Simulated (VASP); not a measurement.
# HfN (P6/mmm) in VASP: a series of runs, part 2 of 2

VASP 6.6.1.

## (3) Single point, PBEsol-based global hybrid with 25 % exact exchange

The input, POSCAR:

```
HfN
1.0
    3.4332100000      0.0000000000      0.0000000000
   -1.7166000000      2.9732400000      0.0000000000
    0.0000000000      0.0000000000      3.9698200000
Hf N
1 1
Direct
    0.0000000000      0.0000000000      0.5000000000
    0.0000000000      0.0000000000      0.0000000000
```

The input, INCAR.step1:

```
PREC = Accurate ; ENCUT = 640
EDIFF = 1E-5 ; ISMEAR = -1
SIGMA = 0.05 ; LREAL = F
LASPH = T ; NELM = 120
ALGO = Normal ; ISIF = 2
LWAVE = T ; NBANDS = 14
GGA = PE ; GGA_COMPAT = F
KPAR = 8
```

The input, INCAR.step2:

```
PREC = Accurate ; ENCUT = 640
EDIFF = 1E-6 ; ISMEAR = -1
SIGMA = 0.05 ; LREAL = F
LASPH = T ; NELM = 120
ALGO = Normal ; ISIF = 2
LWAVE = F ; LCHARG = T
GGA = PS ; LHFCALC = T
AEXX = 0.25 ; PRECFOCK = Normal
LVHAR = T ; NBANDS = 14
ISTART = 1 ; GGA_COMPAT = F
KPAR = 8
```

The input, KPOINTS:

```
Automatic mesh
0
Gamma
  5 5 4
```

Potentials or basis: VASP PAW PBE potentials, release 64 (Hf_pv, N).

Run with:

```bash
$ cat potpaw_PBE.64/Hf_pv/POTCAR potpaw_PBE.64/N/POTCAR > POTCAR
$ cp INCAR.step1 INCAR
$ mpirun -np 8 vasp_std > vasp.out
$ cp INCAR.step2 INCAR
$ mpirun -np 8 vasp_std > vasp.out
```

OUTCAR:

```text
PREC = Accurate
   ENCUT = 640
   EDIFF = 1E-6
   ISMEAR = -1
   LREAL = F
   LASPH = T
   NELM = 120
   ISIF = 2
   GGA = PS
   LHFCALC = T
   AEXX = 0.25
   PRECFOCK = Normal
   ISTART = 1

 ion  position               nearest neighbor table
   1  0.000  0.000  0.500-   2 1.98   2 1.98
   2  0.000  0.000  0.000-   1 1.98   1 1.98

  LATTYP: Found a hexagonal cell.
 ALAT       =     3.4332100000
 C/A-ratio  =     1.1562997894

  Lattice vectors:

 A1 = (   3.4332100000,   0.0000000000,   0.0000000000)
 A2 = (  -1.7166000000,   2.9732400000,   0.0000000000)
 A3 = (   0.0000000000,   0.0000000000,   3.9698200000)

Analysis of symmetry for initial positions (statically):
=====================================================================
 Subroutine PRICEL returns:
 Original cell was already a primitive cell.

 Routine SETGRP: Setting up the symmetry group for a
 hexagonal supercell.

 Subroutine GETGRP returns: Found 24 space group operations
 (whereof 24 operations were pure point group operations)
[... 170 lines left out ...]
      1     -31.7054      2.00000
      2     -31.7054      2.00000
      3     -31.5906      2.00000
      4     -14.1088      2.00000
      5      -3.0966      2.00000
      6       0.7237      2.00000
      7       1.9856      0.00014
      8       1.9856      0.00014
      9       4.2108      0.00000
     10       4.2108      0.00000
     11       6.6638      0.00000
     12       6.6638      0.00000
     13      11.4211      0.00000
     14      12.3484      0.00000
[... 224 lines left out ...]
      1     -31.9600      2.00000
      2     -31.8336      2.00000
      3     -31.6866      2.00000
      4     -11.4561      2.00000
      5      -4.0669      2.00000
      6      -2.8257      2.00000
      7      -1.6541      2.00000
      8       1.8536      0.00191
      9       3.6090      0.00000
     10       8.2378      0.00000
     11       9.2186      0.00000
     12       9.4311      0.00000
     13       9.7158      0.00000
     14      12.6413      0.00000

------------------------ aborting loop because EDIFF is reached ----------------------------------------

  FORCE on cell =-STRESS in cart. coord.  units (eV):
  Direction    XX          YY          ZZ          XY          YZ          ZX
  --------------------------------------------------------------------------------------
  -------------------------------------------------------------------------------------
  Total        0.5157757      0.5157733     -5.5302484      0.0000009     -0.0000000     -0.0000000
  in kB       20.3924926     20.3923955   -218.6523117      0.0000343     -0.0000000     -0.0000000
  external PRESSURE =     -59.2891412 kB  Pullay stress =       0.0000000 kB

 VOLUME and BASIS-vectors are now :
 -----------------------------------------------------------------------------
  energy-cutoff  :      640.00
  volume of cell :       40.52
      direct lattice vectors                 reciprocal lattice vectors
     3.433210000  0.000000000  0.000000000     0.291272599  0.168166224  0.000000000
    -1.716600000  2.973240000  0.000000000     0.000000000  0.336333428  0.000000000
     0.000000000  0.000000000  3.969820000     0.000000000  0.000000000  0.251900590

 POSITION                                       TOTAL-FORCE (eV/Angst)
 -----------------------------------------------------------------------------------
      0.00000      0.00000      1.98491         0.000000      0.000000      0.000000
      0.00000      0.00000      0.00000        -0.000000      0.000000      0.000000
 -----------------------------------------------------------------------------------
    total drift:                                0.000000      0.000000     -0.000000

  FREE ENERGIE OF THE ION-ELECTRON SYSTEM (eV)
  ---------------------------------------------------
  free  energy   TOTEN  =       -22.1273055111 eV

  energy  without entropy=      -22.1271108035  energy(sigma->0) =      -22.12720816
```

It took 1.8 min on 8 MPI ranks of AMD EPYC 9R45 (Zen 5), shared host; peak memory 0.18 GiB.

What came out:

* Free energy: -22.1273 eV
* Pressure: -5.9 GPa
* Band gap on the k mesh: zero (an odd number of electrons rules out a gap without spin polarisation)

Stress tensor (GPa, compression positive):
```
  2.04   0.00   0.00
  0.00   2.04   0.00
  0.00   0.00 -21.87
```

Caveat: the k points lie up to 0.42 Å⁻¹ apart, too coarse for converged energies and pressures of a metal; the PAW data sets were made with another functional, which shifts forces and pressure a little; spin-orbit coupling is left out, which moves the levels of the heavy elements; an odd number of electrons without spin polarisation forces a metal; a magnetic or distorted state may lie lower.

## (4) Single point, PBE

This run uses another cell than the first one, of 19.86 Å³/atom.

The input, INCAR:

```
SYSTEM = HfN
ALGO = Normal
EDIFF = 1E-6
ENCUT = 600
GGA = PE
GGA_COMPAT = .False.
ISIF = 2
ISMEAR = -1
LASPH = .True.
LCHARG = .True.
LELF = .True.
LREAL = .False.
LVHAR = .True.
LWAVE = .False.
NBANDS = 14
NELM = 120
PREC = Accurate
SIGMA = 0.05
```

The input, KPOINTS:

```
k-points
0
Gamma
  9 9 7
  0 0 0
```

The input, POSCAR:

```
HfN
1.0
    3.4101676279      0.0000000000      0.0000000000
   -1.7050788475      2.9532847679      0.0000000000
    0.0000000000      0.0000000000      3.9431761100
Hf N
1 1
Direct
    0.0000000000      0.0000000000      0.5000000000
    0.0000000000      0.0000000000      0.0000000000
```

Run with:

```bash
$ cat potpaw_PBE.64/Hf_pv/POTCAR potpaw_PBE.64/N/POTCAR > POTCAR
$ mpirun -np 1 vasp_std > vasp.out
```

It took 62 s on 1 thread of Intel Xeon 8481C, shared host; peak memory 0.18 GiB.

The run converged. Its results:

- Free energy: -17.1012 eV
- Pressure: 2.8 GPa
- Band gap on the k mesh: zero (an odd number of electrons rules out a gap without spin polarisation)

Stress tensor (GPa, compression positive):
```
1.17 0.00 0.00
0.00 1.17 0.00
0.00 0.00 6.03
```

Levels at points of the mesh, in eV from the Fermi level:
| k point | band 5 | band 6 | band 7 | band 8 | band 9 | band 10 | band 11 | band 12 |
| --- | --- | --- | --- | --- | --- | --- | --- | --- |
| (0.00, 0.00, 0.00) | -3.45 | 0.14 | 0.46 | 0.46 | 1.92 | 1.92 | 4.39 | 4.39 |

Caveat: spin-orbit coupling is left out, which moves the levels of the heavy elements; an odd number of electrons without spin polarisation forces a metal; a magnetic or distorted state may lie lower.

## (5) Overview

| task | level | cell | k mesh | cutoff (eV) | grid for exact exchange (PRECFOCK) | share of exact exchange | screening parameter | second try | gap on the mesh (eV) | pressure (GPa) |
| --- | --- | --- | --- | --- | --- | --- | --- | --- | --- | --- |
| relaxation of cell and atoms | PBEsol-based screened hybrid with 25 % exact exchange | relaxed from a = 3.433, b = 3.433, c = 3.970 Å, angles 90.0, 90.0, 120.0°, 2 atoms | 5 × 5 × 4 | 600 | Normal | 0.25 | 0.207 1/Å | - | none | 0.0 |
| single point | PBEsol-based global hybrid with 25 % exact exchange | a = 3.433, b = 3.433, c = 3.970 Å, angles 90.0, 90.0, 120.0°, 2 atoms | 5 × 5 × 4 | 640 | Normal | 0.25 | - | timeout | none | -5.9 |
| single point | PBE | a = 3.410, b = 3.410, c = 3.943 Å, angles 90.0, 90.0, 120.0°, 2 atoms | 9 × 9 × 7 | 600 | - | - | - | - | none | 2.8 |

Alike in all rows: potentials or basis VASP PAW PBE potentials, release 64 (Hf_pv, N); no spin polarisation; smearing fermi-dirac 0.05 eV.

Caveats: some runs use coarse meshes; spin-orbit coupling is left out, which moves the levels of the heavy elements; an odd number of electrons without spin polarisation forces a metal; a magnetic or distorted state may lie lower; the PAW data sets were made with another functional, which shifts forces and pressure a little (at least some runs).

Absolute energies hang on the potentials; compare differences alone.
